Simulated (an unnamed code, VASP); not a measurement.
# Pd: VASP beside the unnamed code

The input INCAR:

```
  ALGO = Fast
  EDIFF = 1E-7
  ENCUT = 520
  GGA = PE
  ISIF = 2
  ISMEAR = 0
  LASPH = True
  LCHARG = False
  LREAL = False
  LWAVE = False
  NBANDS = 28
  NELM = 80
  PREC = Accurate
  SIGMA = 0.1
```

KPOINTS

```
k-points
0
Gamma
  24 24 6
```

POSCAR

```
Pd
1.0
    2.6685231859      0.0000000000      0.0000000000
   -1.3342615929      2.3110088696      0.0000000000
    0.0000000000      0.0000000000      8.8115469811
Pd
4
Direct
    0.0000000000      0.0000000000      0.0000000000
    0.3333333333      0.6666666667      0.2500000000
    0.0000000000      0.0000000000      0.5000000000
    0.6666666667      0.3333333333      0.7500000000
```

Input for the unnamed code:

```yaml
crystal:
  lattice:
    - [2.6685231859, 0.0, 0.0]
    - [-1.3342615929, 2.3110088696, 0.0]
    - [0.0, 0.0, 8.8115469811]
  atoms:
    - { symbol: Pd, position: [0.0, 0.0, 0.0] }
    - { symbol: Pd, position: [0.3333333333, 0.6666666667, 0.25] }
    - { symbol: Pd, position: [0.0, 0.0, 0.5] }
    - { symbol: Pd, position: [0.6666666667, 0.3333333333, 0.75] }
basis:
  ecutwfc: 420
kpoints:
  mp_grid: { grid: [24, 24, 6] }
hamiltonian:
  xc: pbe
scf:
  occupations: { method: gaussian, width: 0.1 }
output:
  forces: true
  stress: true
  eigenvalues: true
  write_density: true
  write_potential: true
  elf: true
  volumetric_format: npy
```

Change from the starting cell: equal strain along all axes, cell held, atoms relaxed: -4.0 %.

Alike in both runs: task single point; functional PBE; k mesh 24 × 24 × 6; occupations gaussian, width 0.1 eV; no spin polarisation.

|  | VASP | unnamed code |
| --- | --- | --- |
| version | VASP 6.6.1 | unnamed code |
| potentials or method | VASP PAW PBE potentials, release 64 (Pd) | scalar-relativistic, plane waves, PAW |
| plane-wave cutoff (eV) | 520 | 420 |
| valence electrons in the cell | 40 | 72 |

|  | VASP | unnamed code | unnamed code less VASP |
| --- | --- | --- | --- |
| gap on the k mesh at the Fermi level (eV) | none | none | - |
| pressure (GPa) | 28.2 | 28.6 | +0.46 |
| traceless stress, the component that is largest in VASP (GPa) | -0.32 | -0.30 | +0.015 |

A gap of «none» marks a metal or a gap that the smearing closes. Both programs put the cell under a high pressure, so it lies far from rest at this level. The functional is the same, so the differences come from potentials, cutoffs and numerics. VASP's potentials hold 40 valence electrons a cell and the unnamed code's 72, so a difference there can come from the potentials and not from the codes.

Cost of the runs:

|  | VASP | unnamed code |
| --- | --- | --- |
| wall time | not given | 31 s |
| run on | 1 core | 1 thread |
| processor | Intel Xeon Platinum 8175M (Skylake/Cascade Lake) | Arm Neoverse V1 |
| launch command | `mpirun -np 1 vasp_std > vasp.out` | `dft run input.yaml --threads 1 --pin off --max-ram 2560MiB --backend cpu --events-out ev --progress --plain --runs-dir out` |

Each time is that of a single run on a host shared with other jobs, which can slow it. A run may also have computed things that aren't shown. The unnamed code was a development build. These times show the scale of the cost.
